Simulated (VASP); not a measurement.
BN:

```
CELL_PARAMETERS angstrom
0.00000 1.81236 1.81236
1.81236 0.00000 1.81236
1.81236 1.81236 0.00000
ATOMIC_POSITIONS crystal
B 0.00000 0.00000 0.00000
N 0.75000 0.75000 0.75000
```

Base run:

* Program: VASP 6.6.1
* Functional: PBE
* Potentials or basis: VASP PAW PBE potentials, release 64 (B, N)
* Cutoff: 600 eV
* k mesh: 10 × 10 × 10
* Occupations: gaussian, width 0.05 eV
* Spin: no spin polarisation

Its results: band gap on the k mesh 4.45 eV (least direct gap 8.78 eV); pressure 0.0 GPa.

**Question.** The run is repeated on the same cell with these changes: functional from PBE to r2SCAN; cutoff from 600 eV to 660 eV; k mesh from 10 × 10 × 10 to 12 × 12 × 12. What comes out?

**Answer.** Band gap on the k mesh 4.97 eV (least direct gap 9.49 eV); pressure -3.6 GPa.

Several settings changed at once.

Caveats: the cell stands under tension (at least some runs); the PAW data sets were made with another functional, which shifts forces and pressure a little (at least some runs).

A k mesh can miss the band edges.

Wall times with 2 atoms in the input: PBE single point, 10 s on one MPI rank of Intel Xeon (Emerald Rapids); r2SCAN single point, 28 s on one MPI rank of Intel Xeon 8481C. Launch command: `mpirun -np 1 vasp_std > vasp.out`. This isn't a like-for-like benchmark. The hosts were shared with other jobs, which can slow a run.
